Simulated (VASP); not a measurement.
GeSO, 3 atoms in the cell. The cell holds a slab with vacuum, 3 atoms: a = 3.158 Å, b = 3.158 Å, c = 28.653 Å, α = 90.00°, β = 90.00°, γ = 120.00°. 

| Item | Value |
| --- | --- |
| Program | VASP 6.6.1 |
| Task | single point |
| Functional | PBE |
| Potentials or basis | VASP PAW PBE potentials, release 64 (Ge_d, O, S) |
| Cutoff | 520 eV |
| k mesh | 9 × 9 × 1 |
| Occupations | gaussian, width 0.01 eV |
| Spin | no spin polarisation |
| Dipole correction | yes |
| Further INCAR settings | ALGO = Normal; EDIFF = 1e-06; NBANDS = 20 |

Potentials or basis: VASP PAW PBE potentials, release 64 (Ge_d, O, S).

The run is started by

```console
$ cat potpaw_PBE.64/Ge_d/POTCAR potpaw_PBE.64/O/POTCAR potpaw_PBE.64/S/POTCAR > POTCAR
$ mpirun -np 1 vasp_std > vasp.out
```

Hardware: 1 thread of Intel(R) Xeon(R) Platinum 8559C (Emerald Rapids) (shared host).

Q: Estimate the wall time of this run.

A: Wall time 67 s on 1 thread of Intel(R) Xeon(R) Platinum 8559C (Emerald Rapids), on a shared host, peak memory 0.37 GiB. Counts: scf iterations 23, k points 12.
